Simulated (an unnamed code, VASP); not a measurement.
## PbS: VASP beside the unnamed code

File INCAR:

```
SYSTEM = PbS
PREC     = Accurate       ! precision mode
ENCUT    = 520            ! plane-wave cutoff, eV
EDIFF    = 1E-7           ! SCF threshold, eV
ISMEAR   = 0              ! smearing method
SIGMA    = 0.01           ! smearing width, eV
LREAL    = .False.        ! projectors in reciprocal space
LASPH    = .True.         ! aspherical terms in the spheres
NELM     = 100            ! most SCF steps
ALGO     = Normal         ! electronic algorithm
ISIF     = 2              ! what is computed and relaxed
LWAVE    = .False.        ! write WAVECAR
LCHARG   = .False.        ! write CHGCAR
GGA      = CA             ! functional
NBANDS   = 50             ! bands
```

The input KPOINTS:

```
Automatic mesh
0
Gamma
  4 6 4
  0 0 0
```

The input POSCAR:

```
PbS
1.0
    8.3969062019      0.0000000000      0.0000000000
    0.0000000000      4.1985378032      0.0000000000
    0.0000000000      0.0000000000      5.9549033781
Pb S
4 4
Direct
    0.1248374606      0.7500000000      0.7501601666
    0.6248374606      0.7500000000      0.7498398334
    0.8751625394      0.2500000000      0.2498398334
    0.3751625394      0.2500000000      0.2501601666
    0.8753330558      0.2500000000      0.7502173291
    0.3753330558      0.2500000000      0.7497826709
    0.1246669442      0.7500000000      0.2497826709
    0.6246669442      0.7500000000      0.2502173291
```

Input for the unnamed code:

```yaml
crystal:
  lattice:
    - [8.3969062019, 0.0, 0.0]
    - [0.0, 4.1985378032, 0.0]
    - [0.0, 0.0, 5.9549033781]
  atoms:
    - { symbol: Pb, position: [0.1248374606, 0.75, 0.7501601666] }
    - { symbol: Pb, position: [0.6248374606, 0.75, 0.7498398334] }
    - { symbol: Pb, position: [0.8751625394, 0.25, 0.2498398334] }
    - { symbol: Pb, position: [0.3751625394, 0.25, 0.2501601666] }
    - { symbol: S, position: [0.8753330558, 0.25, 0.7502173291] }
    - { symbol: S, position: [0.3753330558, 0.25, 0.7497826709] }
    - { symbol: S, position: [0.1246669442, 0.75, 0.2497826709] }
    - { symbol: S, position: [0.6246669442, 0.75, 0.2502173291] }
kpoints:
  mp_grid: { grid: [4, 6, 4] }
  band_path:
    path:
      - [0.0, 0.0, 0.0]
      - [0.5, 0.0, 0.0]
      - [0.5, 0.5, 0.0]
      - [0.0, 0.5, 0.0]
      - [0.0, 0.0, 0.5]
      - [0.5, 0.0, 0.5]
      - [0.5, 0.5, 0.5]
      - [0.0, 0.5, 0.5]
    npoints: 1
hamiltonian:
  xc: lda
scf:
  occupations: { method: fixed }
  n_extra_bands: 6
output:
  forces: true
  stress: true
  eigenvalues: true
  write_density: true
  write_potential: true
  elf: true
  volumetric_format: npy
```

Alike in both runs: task single point; functional LDA; k mesh 4 × 6 × 4; no spin polarisation.

|  | VASP | unnamed code |
| --- | --- | --- |
| version | VASP 6.6.1 | unnamed code |
| potentials or method | VASP PAW LDA potentials, release 64 (Pb_d, S) | plane waves, PAW |
| plane-wave cutoff (eV) | 520 | 420 |
| occupations | gaussian, width 0.01 eV | fixed |
| valence electrons in the cell | 80 | 80 |

```tsv
	VASP	unnamed code	unnamed code less VASP
gap on the k mesh at the Fermi level (eV)	0.23	0.25	+0.023
pressure (GPa)	-2.8	-2.8	-0.05
traceless stress, the component that is largest in VASP (GPa)	0.08	0.08	+0.001
```

LDA's correlation is that of Perdew and Zunger in VASP and of Perdew and Wang (1992) in the unnamed code.

Neither program's run includes spin-orbit coupling.

How long it took:

- unnamed code: 8.8 s of wall time on 2 threads of an AMD EPYC 7R13 (Zen 3), started by `dft run input.yaml --threads 2 --pin off --max-ram 29491MiB --backend cpu --events-out ev --progress --plain --runs-dir out`.

Each time is that of a single run on a shared host, so it is rough. A time includes anything else that the run computed. The unnamed code was a development build. These times show the scale of the cost.
